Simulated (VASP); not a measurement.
# KBr (Fm-3m) in VASP: single point with PBE

Aim: the single point of KBr with PBE.

Program: VASP 6.6.1. These are calculated values, not measurements. Logs are shortened: lines on timing, memory, paths and dates and some standing lists are left out, and cuts for length are marked.

## Step 1: The cell of the first run

The structure is cubic, space group Fm-3m (No. 225). The conventional cell has a = 6.705 Å, b = 6.705 Å, c = 6.705 Å, α = 90.00°, β = 90.00°, γ = 90.00°. K (site symmetry m-3m) has 6 Br at 3.35 Å within 4.4 Å. Br (site symmetry m-3m) has 6 K at 3.35 Å within 4.4 Å.

## Step 2: Single point, PBE

INCAR

```
  PREC = Accurate
  ENCUT = 500
  EDIFF = 1E-6
  ISMEAR = 0
  SIGMA = 0.02
  LREAL = F
  LASPH = T
  NELM = 120
  ALGO = Normal
  ISIF = 2
  LWAVE = F
  LCHARG = F
  GGA = PE
  NBANDS = 15
  GGA_COMPAT = F
```

KPOINTS

```
Automatic mesh
0
Gamma
  6 6 6
```

POSCAR

```
KBr
1.0
    0.0000000000      3.3524145612      3.3524145612
    3.3524145612      0.0000000000      3.3524145612
    3.3524145612      3.3524145612      0.0000000000
K Br
1 1
Direct
    0.0000000000      0.0000000000      0.0000000000
    0.5000000000      0.5000000000      0.5000000000
```

Potentials or basis: VASP PAW PBE potentials, release 64 (K_sv, Br).

Launch:

```console
$ cat potpaw_PBE.64/K_sv/POTCAR potpaw_PBE.64/Br/POTCAR > POTCAR
$ mpirun -np 1 vasp_std > vasp.out
```

OUTCAR:

```text
PREC = Accurate
   ENCUT = 500
   EDIFF = 1E-6
   ISMEAR = 0
   LREAL = F
   LASPH = T
   NELM = 120
   ISIF = 2
   GGA = PE

 ion  position               nearest neighbor table
   1  0.000  0.000  0.000-
   2  0.500  0.500  0.500-

  LATTYP: Found a face centered cubic cell.
 ALAT       =     6.7048291224

  Lattice vectors:

 A1 = (   0.0000000000,   3.3524145612,   3.3524145612)
 A2 = (   3.3524145612,   0.0000000000,   3.3524145612)
 A3 = (   3.3524145612,   3.3524145612,   0.0000000000)

Analysis of symmetry for initial positions (statically):
=====================================================================
 Subroutine PRICEL returns:
 Original cell was already a primitive cell.

 Routine SETGRP: Setting up the symmetry group for a
 face centered cubic supercell.

 Subroutine GETGRP returns: Found 48 space group operations
 (whereof 48 operations were pure point group operations)
 out of a pool of 48 trial point group operations.

The static configuration has the point symmetry O_h .

Analysis of symmetry for dynamics (positions and initial velocities):
=====================================================================
 Subroutine PRICEL returns:
 Original cell was already a primitive cell.

 Routine SETGRP: Setting up the symmetry group for a
 face centered cubic supercell.

 Subroutine GETGRP returns: Found 48 space group operations
 (whereof 48 operations were pure point group operations)
 out of a pool of 48 trial point group operations.

The dynamic configuration has the point symmetry O_h .

 Subroutine INISYM returns: Found 48 space group operations
 (whereof 48 operations are pure point group operations),
 and found     1 'primitive' translations

----------------------------------------------------------------------------------------

                                     Primitive cell

  volume of cell :      75.3535

  direct lattice vectors                    reciprocal lattice vectors
     0.000000000  3.352414561  3.352414561    -0.149146232  0.149146232  0.149146232
     3.352414561  0.000000000  3.352414561     0.149146232 -0.149146232  0.149146232
     3.352414561  3.352414561  0.000000000     0.149146232  0.149146232 -0.149146232

  length of vectors
     4.741030139  4.741030139  4.741030139     0.258328852  0.258328852  0.258328852

  position of ions in fractional coordinates (direct lattice)
     0.000000000  0.000000000  0.000000000
     0.500000000  0.500000000  0.500000000

  ion indices of the primitive-cell ions
   primitive index   ion index
                 1           1
                 2           2

----------------------------------------------------------------------------------------

 KPOINTS: Automatic mesh

Automatic generation of k-mesh.
 Grid dimensions read from file:
 generate k-points for:    6    6    6

 Generating k-lattice:

  Cartesian coordinates                     Fractional coordinates (reciprocal lattice)
    -0.024857705  0.024857705  0.024857705     0.166666667  0.000000000  0.000000000
     0.024857705 -0.024857705  0.024857705     0.000000000  0.166666667  0.000000000
     0.024857705  0.024857705 -0.024857705     0.000000000  0.000000000  0.166666667

  Length of vectors
     0.043054809  0.043054809  0.043054809

  Shift w.r.t. Gamma in fractional coordinates (k-lattice)
     0.000000000  0.000000000  0.000000000

 Subroutine IBZKPT returns following result:
 ===========================================

 Found     16 irreducible k-points:

 Following reciprocal coordinates:
            Coordinates               Weight
  0.000000  0.000000  0.000000      1.000000
  0.166667  0.000000  0.000000      8.000000
  0.333333  0.000000  0.000000      8.000000
  0.500000  0.000000  0.000000      4.000000
  0.166667  0.166667  0.000000      6.000000
  0.333333  0.166667  0.000000     24.000000
[... 8 lines left out ...]
 -0.333333  0.333333  0.166667     24.000000
 -0.333333  0.500000  0.166667     12.000000
   k-points           NKPTS =     16   k-points in BZ     NKDIM =     16   number of bands    NBANDS=     15
   number of dos      NEDOS =    301   number of ions     NIONS =      2
   total plane-waves  NPLWV =  46656
   dimension x,y,z NGX =    36 NGY =   36 NGZ =   36
   dimension x,y,z NGXF=    72 NGYF=   72 NGZF=   72
   ions per type =               1   1
   NGX,Y,Z   is equivalent  to a cutoff of  12.62, 12.62, 12.62 a.u.
   NGXF,Y,Z  is equivalent  to a cutoff of  25.25, 25.25, 25.25 a.u.
 SYSTEM =  unknown system
   PREC   = accura    normal or accurate (medium, high low for compatibility)
   ISTART =      0    job   : 0-new  1-cont  2-samecut
   ICHARG =      2    charge: 1-file 2-atom 10-const
   ISPIN  =      1    spin polarized calculation?
   LNONCOLLINEAR =      F non collinear calculations
   LSORBIT =      F    spin-orbit coupling
   LASPH  =      T    aspherical Exc in radial PAW
   ENCUT  =  500.0 eV  36.75 Ry    6.06 a.u.   8.64  8.64  8.64*2*pi/ulx,y,z
   NELM   =    120;   NELMIN=  2; NELMDL= -5     # of ELM steps
   EDIFF  = 0.1E-05   stopping-criterion for ELM
   LREAL  =      F    real-space projection
   EDIFFG = 0.1E-04   stopping-criterion for IOM
   NSW    =      0    number of steps for IOM
   IBRION =     -1    ionic relax: 0-MD 1-quasi-New 2-CG
   NFREE  =      0    steps in history (QN), initial steepest desc. (CG)
   ISIF   =      2    stress and relaxation
   ISYM   =      2    0-nonsym 1-usesym 2-fastsym
   POTIM  = 0.5000    time-step for ionic-motion
   TEBEG  =    0.0;   TEEND  =   0.0 temperature during run
   PSTRESS=    0.0 pullay stress
   NELECT =      16.0000    total number of electrons
   NUPDOWN=      -1.0000    fix difference up-down
   EMIN   =  10.00;   EMAX   =-10.00  energy-range for DOS
   EFERMI =   0.00;   METHOD = LEGACY
   ISMEAR =     0;   SIGMA  =   0.02  broadening in eV -4-tet -1-fermi 0-gaus
   EFERMI_NEDOS =   21; number of points for ismear=-14 and -15
   IALGO  =     38    algorithm
   IMIX   =      4    mixing-type and parameters
     AMIX     =   0.40;   BMIX     =  1.00
     AMIX_MAG =   1.60;   BMIX_MAG =  1.00
  volume/ion in A,a.u.               =      37.68       254.26
  Fermi-wavevector in a.u.,A,eV,Ry     =   0.976668  1.845636 12.978339  0.953881
  Thomas-Fermi vector in A             =   2.107305
   LORBIT       =      0    0 simple, 1 ext, 2 COOP (PROOUT), +10 PAW based schemes
   GGA     = PE    functional components
   LHFCALC =     F    Hartree Fock is set to
   AEXX    =    0.0000 exact exchange contribution
   IVDW    =     0    specifies the selected vdW correction
   LEPSILON=     F    determine dielectric tensor
   LRPA    =     F    only Hartree local field effects (RPA)
 non-spin polarized calculation
 Gauss-broadening in eV      SIGMA  =   0.02
  energy-cutoff  :      500.00
  volume of cell :       75.35
 maximum number of plane-waves:      1932
 NGX is ok and might be reduce to    36

 number of electron      16.0000001 magnetization

 Free energy of the ion-electron system (eV)
  ---------------------------------------------------
  ext. energy  EPLUGINS =         0.00000000
  ---------------------------------------------------
  free energy    TOTEN  =        -6.22351723 eV

  energy without entropy =       -6.22351723  energy(sigma->0) =       -6.22351723

 E-fermi :  -1.8105     XC(G=0):  -7.1837

 val. band max:       -1.9213841347   @ k =   0.0000   0.0000   0.0000
 cond. band min:       2.3889364502   @ k =   0.0000   0.0000   0.0000
 fundamental gap:      4.3103205849
 Fermi energy:        -1.8104816215

 k-point     1 :       0.0000    0.0000    0.0000
  band No.  band energies     occupation
      1     -29.8067      2.00000
      2     -14.1586      2.00000
      3     -13.2801      2.00000
      4     -13.2801      2.00000
      5     -13.2801      2.00000
      6      -1.9214      2.00000
      7      -1.9214      2.00000
      8      -1.9214      2.00000
      9       2.3889      0.00000
     10       5.6685      0.00000
     11       5.6685      0.00000
     12       5.6685      0.00000
     13       6.4626      0.00000
     14       6.4626      0.00000
     15       9.5551      0.00000

 k-point     2 :       0.1667    0.0000    0.0000
  band No.  band energies     occupation
      1     -29.8056      2.00000
      2     -14.2075      2.00000
      3     -13.2813      2.00000
      4     -13.2813      2.00000
      5     -13.2161      2.00000
      6      -2.2577      2.00000
      7      -1.9997      2.00000
      8      -1.9997      2.00000
      9       3.0160      0.00000
     10       5.5192      0.00000
     11       5.9779      0.00000
     12       5.9779      0.00000
     13       6.7929      0.00000
     14       6.7929      0.00000
     15      10.3869      0.00000

 k-point     3 :       0.3333    0.0000    0.0000
  band No.  band energies     occupation
      1     -29.8035      2.00000
      2     -14.2903      2.00000
      3     -13.2838      2.00000
      4     -13.2838      2.00000
      5     -13.1029      2.00000
      6      -2.7873      2.00000
      7      -2.1476      2.00000
      8      -2.1476      2.00000
      9       4.1326      0.00000
     10       5.6870      0.00000
     11       6.8039      0.00000
     12       6.8039      0.00000
     13       7.6265      0.00000
     14       7.6265      0.00000
     15       9.3102      0.00000
[... 199 lines left out ...]
 k-point    15 :      -0.3333    0.3333    0.1667
  band No.  band energies     occupation
      1     -29.8014      2.00000
      2     -14.2099      2.00000
      3     -13.3201      2.00000
      4     -13.3092      2.00000
      5     -13.1610      2.00000
      6      -2.6873      2.00000
      7      -2.4115      2.00000
      8      -2.2826      2.00000
      9       5.2057      0.00000
     10       5.5904      0.00000
     11       6.4317      0.00000
     12       7.0676      0.00000
     13       8.2596      0.00000
     14       8.5351      0.00000
     15       8.8841      0.00000

 k-point    16 :      -0.3333    0.5000    0.1667
  band No.  band energies     occupation
      1     -29.8011      2.00000
      2     -14.1428      2.00000
      3     -13.3428      2.00000
      4     -13.3206      2.00000
      5     -13.2186      2.00000
      6      -2.5845      2.00000
      7      -2.3577      2.00000
      8      -2.3407      2.00000
      9       4.6719      0.00000
     10       5.8077      0.00000
     11       6.2490      0.00000
     12       7.1351      0.00000
     13       7.9403      0.00000
     14       8.7107      0.00000
     15       9.1613      0.00000

------------------------ aborting loop because EDIFF is reached ----------------------------------------

  FORCE on cell =-STRESS in cart. coord.  units (eV):
  Direction    XX          YY          ZZ          XY          YZ          ZX
  --------------------------------------------------------------------------------------
  -------------------------------------------------------------------------------------
  Total        0.0148780      0.0148780      0.0148780     -0.0000000     -0.0000000      0.0000000
  in kB        0.3163392      0.3163392      0.3163392     -0.0000000     -0.0000000      0.0000000
  external PRESSURE =       0.3163392 kB  Pullay stress =       0.0000000 kB

 VOLUME and BASIS-vectors are now :
 -----------------------------------------------------------------------------
  energy-cutoff  :      500.00
  volume of cell :       75.35
      direct lattice vectors                 reciprocal lattice vectors
     0.000000000  3.352414561  3.352414561    -0.149146232  0.149146232  0.149146232
     3.352414561  0.000000000  3.352414561     0.149146232 -0.149146232  0.149146232
     3.352414561  3.352414561  0.000000000     0.149146232  0.149146232 -0.149146232

 POSITION                                       TOTAL-FORCE (eV/Angst)
 -----------------------------------------------------------------------------------
      0.00000      0.00000      0.00000        -0.000000      0.000000     -0.000000
      3.35241      3.35241      3.35241         0.000000     -0.000000      0.000000
 -----------------------------------------------------------------------------------
    total drift:                                0.000000      0.000000      0.000000

  FREE ENERGIE OF THE ION-ELECTRON SYSTEM (eV)
  ---------------------------------------------------
  free  energy   TOTEN  =        -6.2235172275 eV

  energy  without entropy=       -6.2235172275  energy(sigma->0) =       -6.22351723
```

Run time: 45 s. Hardware: 1 thread of Intel Xeon 8481C, shared host; peak memory 0.2 GiB.

What came out:

| Quantity | Value |
| --- | --- |
| Free energy | -6.2235 eV |
| Pressure | 0.0 GPa |
| Band gap on the k mesh | 4.31 eV |

A hybrid or GW would open this gap; PBE tends to underestimate it.
